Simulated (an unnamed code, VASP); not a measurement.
## One calculation of V, two programs

The input INCAR:

```
SYSTEM = V
ALGO = Normal
EDIFF = 1E-7
ENCUT = 520
GGA = PE
ISIF = 2
ISMEAR = -1
ISPIN = 2
LASPH = .True.
LCHARG = .True.
LELF = .True.
LMAXMIX = 4
LORBIT = 11
LREAL = .False.
LVHAR = .True.
LWAVE = .False.
MAGMOM = 1.5
NBANDS = 16
NELM = 150
PREC = Accurate
SIGMA = 0.03
```

KPOINTS

```
k-points
0
Gamma
  19 19 19
  0 0 0
```

File POSCAR:

```
V
1.0
   -1.5130000000      1.5130000000      1.5583900000
    1.5130000000     -1.5130000000      1.5583900000
    1.5130000000      1.5130000000     -1.5583900000
V
1
Direct
    0.0000000000      0.0000000000      0.0000000000
```

Input for the unnamed code:

```yaml
crystal:
  lattice:
    - [-1.513, 1.513, 1.55839]
    - [1.513, -1.513, 1.55839]
    - [1.513, 1.513, -1.55839]
  atoms:
    - { symbol: V, position: [0.0, 0.0, 0.0], spin: 1.5 }
magnetization:
  spin_polarized: true
kpoints:
  mp_grid: { grid: [19, 19, 19] }
  band_path:
    path:
      - [0.0, 0.0, 0.0]
      - [0.0, 0.0, 0.5]
      - [0.25, 0.25, 0.25]
      - [0.0, 0.5, 0.0]
      - [0.0, 0.0, 0.0]
      - [0.5, 0.5, -0.5]
      - [0.4856489773, 0.5143510227, -0.4856489773]
      - [-0.4856489773, 0.4856489773, 0.4856489773]
      - [0.0, 0.0, 0.0]
    npoints: 5
scf:
  occupations: { method: fermi_dirac, width: 0.03 }
hamiltonian:
  xc: pbe
  pseudopotentials: { kind: all_electron, lapw: { basis_error: 0.001 } }
output:
  forces: true
  stress: true
  eigenvalues: true
```

Change from the starting cell: zz strain of +3 %.

Alike in both runs: task single point; functional PBE; k mesh 19 × 19 × 19; occupations fermi-dirac, width 0.03 eV; collinear spin.

|  | VASP | unnamed code |
| --- | --- | --- |
| version | VASP 6.6.1 | unnamed code |
| potentials or method | VASP PAW PBE potentials, release 64 (V_sv), cutoff 520 eV | all-electron LAPW, scalar-relativistic |

```tsv
	VASP	unnamed code	unnamed code less VASP
pressure (GPa)	-9.4	-9.6	-0.23
traceless stress, the component that is largest in VASP (GPa)	-2.15	-2.15	+0.003
net moment per atom (μB)	0.00	0.00	0.000
```

The unnamed code ran all-electron here, and VASP with PAW potentials. The unnamed code's warnings: seeded moment not kept.

Run times:

- unnamed code: 58 s of wall time on 1 thread of an Intel Xeon Platinum 8488C (Sapphire Rapids), started by `dft run input.yaml --threads 1 --pin off --max-ram 3072MiB --backend cpu --events-out ev --progress --plain --runs-dir out`.

Each time is that of a single run on a shared host, so it is rough. A run may also have computed things that aren't shown. The unnamed code was a development build. These times show the scale of the cost.
